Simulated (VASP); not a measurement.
# TaRe (Cmmm) in VASP: single point with LDA

Aim: the single point of TaRe with LDA.

Program: VASP 6.6.1. These are calculated values, not measurements. Logs are shortened: lines on timing, memory, paths and dates and some standing lists are left out, and cuts for length are marked.

## Step 1: The cell of the first run

The structure is orthorhombic, space group Cmmm (No. 65). The conventional cell has a = 3.193 Å, b = 4.579 Å, c = 4.444 Å, α = 90.00°, β = 90.00°, γ = 90.00°. Ta (site symmetry mmm) has 8 Re at 2.74 to 3.19 Å and 6 Ta at 2.79 to 3.19 Å within 3.6 Å. Within 3.6 Å of Re (site symmetry mmm) lie 8 Ta at 2.74 to 3.19 Å and 6 Re at 2.79 to 3.19 Å.

## Step 2: Single point, LDA

Input file INCAR:

```
SYSTEM = TaRe
PREC     = Accurate       ! precision mode
ENCUT    = 600            ! plane-wave cutoff, eV
EDIFF    = 1E-6           ! SCF threshold, eV
ISMEAR   = -1             ! smearing method
SIGMA    = 0.1            ! smearing width, eV
LREAL    = .False.        ! projectors in reciprocal space
LASPH    = .True.         ! aspherical terms in the spheres
NELM     = 120            ! most SCF steps
ALGO     = Normal         ! electronic algorithm
ISIF     = 2              ! what is computed and relaxed
LWAVE    = .False.        ! write WAVECAR
LCHARG   = .True.         ! write CHGCAR
GGA      = CA             ! functional
LELF     = .True.         ! ELF
LVHAR    = .True.       
NBANDS   = 16             ! bands
GGA_COMPAT= .False.
```

Input file KPOINTS:

```
regular mesh
0
Gamma
  9 9 6
  0 0 0
```

Input file POSCAR:

```
TaRe
1.0
    1.5963300000     -2.2893200000      0.0000000000
    1.5963300000      2.2893200000      0.0000000000
    0.0000000000      0.0000000000      4.4440900000
Ta Re
1 1
Direct
    0.5000000000      0.5000000000      0.5000000000
    0.0000000000      0.0000000000      0.0000000000
```

Potentials or basis: VASP PAW LDA potentials, release 64 (Ta_pv, Re).

Command:

```console
$ cat potpaw_LDA.64/Ta_pv/POTCAR potpaw_LDA.64/Re/POTCAR > POTCAR
$ mpirun -np 1 vasp_std > vasp.out
```

OUTCAR:

```text
SYSTEM = TaRe
   PREC = Accurate
   ENCUT = 600
   EDIFF = 1E-6
   ISMEAR = -1
   LREAL = .False.
   LASPH = .True.
   NELM = 120
   ISIF = 2
   GGA = CA

 ion  position               nearest neighbor table
   1  0.500  0.500  0.500-   2 2.74   2 2.74   2 2.74   2 2.74   2 3.19   2 3.19   2 3.19   2 3.19

   2  0.000  0.000  0.000-   1 2.74   1 2.74   1 2.74   1 2.74   1 3.19   1 3.19   1 3.19   1 3.19

  LATTYP: Found a base centered orthorhombic cell.
 ALAT       =     3.1926600000
 B/A-ratio  =     1.4341145001
 C/A-ratio  =     1.3919709584

  Lattice vectors:

 A1 = (   1.5963300000,  -2.2893200000,   0.0000000000)
 A2 = (   1.5963300000,   2.2893200000,   0.0000000000)
 A3 = (   0.0000000000,   0.0000000000,   4.4440900000)

Analysis of symmetry for initial positions (statically):
=====================================================================
 Subroutine PRICEL returns:
 Original cell was already a primitive cell.

 Routine SETGRP: Setting up the symmetry group for a
 base centered orthorhombic supercell.

 Subroutine GETGRP returns: Found  8 space group operations
 (whereof  8 operations were pure point group operations)
 out of a pool of  8 trial point group operations.

The static configuration has the point symmetry D_2h.

Analysis of symmetry for dynamics (positions and initial velocities):
=====================================================================
 Subroutine PRICEL returns:
 Original cell was already a primitive cell.

 Routine SETGRP: Setting up the symmetry group for a
 base centered orthorhombic supercell.

 Subroutine GETGRP returns: Found  8 space group operations
 (whereof  8 operations were pure point group operations)
 out of a pool of  8 trial point group operations.

The dynamic configuration has the point symmetry D_2h.

 Subroutine INISYM returns: Found  8 space group operations
 (whereof  8 operations are pure point group operations),
 and found     1 'primitive' translations

----------------------------------------------------------------------------------------

                                     Primitive cell

  volume of cell :      32.4819

[... 76 lines left out ...]
   NGX,Y,Z   is equivalent  to a cutoff of  14.30, 14.30, 13.47 a.u.
   NGXF,Y,Z  is equivalent  to a cutoff of  28.59, 28.59, 26.93 a.u.
 SYSTEM =  TaRe
   PREC   = accura    normal or accurate (medium, high low for compatibility)
   ISTART =      0    job   : 0-new  1-cont  2-samecut
   ICHARG =      2    charge: 1-file 2-atom 10-const
   ISPIN  =      1    spin polarized calculation?
   LNONCOLLINEAR =      F non collinear calculations
   LSORBIT =      F    spin-orbit coupling
   LASPH  =      T    aspherical Exc in radial PAW
   ENCUT  =  600.0 eV  44.10 Ry    6.64 a.u.   5.57  5.57  8.88*2*pi/ulx,y,z
   NELM   =    120;   NELMIN=  2; NELMDL= -5     # of ELM steps
   EDIFF  = 0.1E-05   stopping-criterion for ELM
   LREAL  =      F    real-space projection
   EDIFFG = 0.1E-04   stopping-criterion for IOM
   NSW    =      0    number of steps for IOM
   IBRION =     -1    ionic relax: 0-MD 1-quasi-New 2-CG
   NFREE  =      0    steps in history (QN), initial steepest desc. (CG)
   ISIF   =      2    stress and relaxation
   ISYM   =      2    0-nonsym 1-usesym 2-fastsym
   POTIM  = 0.5000    time-step for ionic-motion
   TEBEG  =    0.0;   TEEND  =   0.0 temperature during run
   PSTRESS=    0.0 pullay stress
   NELECT =      18.0000    total number of electrons
   NUPDOWN=      -1.0000    fix difference up-down
   EMIN   =  10.00;   EMAX   =-10.00  energy-range for DOS
   EFERMI =   0.00;   METHOD = LEGACY
   ISMEAR =    -1;   SIGMA  =   0.10  broadening in eV -4-tet -1-fermi 0-gaus
   EFERMI_NEDOS =   21; number of points for ismear=-14 and -15
   IALGO  =     38    algorithm
   IMIX   =      4    mixing-type and parameters
     AMIX     =   0.40;   BMIX     =  1.00
     AMIX_MAG =   1.60;   BMIX_MAG =  1.00
  volume/ion in A,a.u.               =      16.24       109.60
  Fermi-wavevector in a.u.,A,eV,Ry     =   1.344678  2.541073 24.601499  1.808159
  Thomas-Fermi vector in A             =   2.472652
   LORBIT       =      0    0 simple, 1 ext, 2 COOP (PROOUT), +10 PAW based schemes
   GGA     = CA    functional components
   LHFCALC =     F    Hartree Fock is set to
   AEXX    =    0.0000 exact exchange contribution
   IVDW    =     0    specifies the selected vdW correction
   LEPSILON=     F    determine dielectric tensor
   LRPA    =     F    only Hartree local field effects (RPA)
 non-spin polarized calculation
  energy-cutoff  :      600.00
  volume of cell :       32.48
 maximum number of plane-waves:      1102
   NGX = 11   NGY = 11   NGZ = 17

 number of electron      18.0000000 magnetization

 Free energy of the ion-electron system (eV)
  ---------------------------------------------------
  ext. energy  EPLUGINS =         0.00000000
  ---------------------------------------------------
  free energy    TOTEN  =       -26.95727804 eV

  energy without entropy =      -26.91878203  energy(sigma->0) =      -26.93803003

 E-fermi :   7.0670     XC(G=0): -13.3267

 val. band max:        7.0251799600   @ k =  -0.2222   0.1111   0.3333
 cond. band min:       7.0699818988   @ k =   0.0000   0.0000   0.1667
 fundamental gap:      0.0448019388
 Fermi energy:         7.0669680615

 k-point     1 :       0.0000    0.0000    0.0000
  band No.  band energies     occupation
      1     -27.0737      2.00000
      2     -26.4877      2.00000
      3     -26.2854      2.00000
      4      -2.2352      2.00000
      5       1.1020      2.00000
      6       3.4786      2.00000
[... 433 lines left out ...]
      3     -26.8532      2.00000
      4       1.2131      2.00000
      5       1.6308      2.00000
      6       1.8278      2.00000
[... 8 lines left out ...]
     15      14.4054      0.00000
     16      17.0823      0.00000

 [... further k-points ...]
[... 5 lines left out ...]
  --------------------------------------------------------------------------------------
  -------------------------------------------------------------------------------------
  Total       -2.3443320     -2.0620366     -1.9446661      0.0000000      0.0000000      0.0000000
  in kB     -115.6345671   -101.7103014    -95.9209814      0.0000000      0.0000000      0.0000000
  external PRESSURE =    -104.4219500 kB  Pullay stress =       0.0000000 kB

 VOLUME and BASIS-vectors are now :
 -----------------------------------------------------------------------------
  energy-cutoff  :      600.00
  volume of cell :       32.48
      direct lattice vectors                 reciprocal lattice vectors
     1.596330000 -2.289320000  0.000000000     0.313218445 -0.218405465  0.000000000
     1.596330000  2.289320000  0.000000000     0.313218445  0.218405465  0.000000000
     0.000000000  0.000000000  4.444090000     0.000000000  0.000000000  0.225017945

 POSITION                                       TOTAL-FORCE (eV/Angst)
 -----------------------------------------------------------------------------------
      1.59633      0.00000      2.22205        -0.000000     -0.000000      0.000000
      0.00000      0.00000      0.00000         0.000000      0.000000      0.000000
 -----------------------------------------------------------------------------------
    total drift:                                0.000000      0.000000     -0.000000

  FREE ENERGIE OF THE ION-ELECTRON SYSTEM (eV)
  ---------------------------------------------------
  free  energy   TOTEN  =       -26.9572780374 eV

  energy  without entropy=      -26.9187820272  energy(sigma->0) =      -26.93803003
```

Run time: 35 s. Hardware: 1 thread of Intel Xeon (Emerald Rapids), shared host; peak memory 0.2 GiB.

Results:

| Property | Result |
| --- | --- |
| Free energy | -26.9573 eV |
| Pressure | -10.4 GPa |
| Band gap on the k mesh | zero (bands 9 and 10 overlap by 3.07 eV) |

Levels at points of the mesh, in eV from the Fermi level:
```
           k point  band 7  band 8  band 9  band 10  band 11  band 12
(0.00, 0.00, 0.00)   -1.54   -1.26   -0.51     1.11     1.13     1.21
(0.00, 0.00, 0.50)   -2.16   -1.28   -0.82     0.15     0.28     0.97
```

Caveat: the cell stands under tension; spin-orbit coupling is left out, which moves the levels of the heavy elements.

The gap in the log of VASP goes by the Fermi energy; the results here count the filled bands.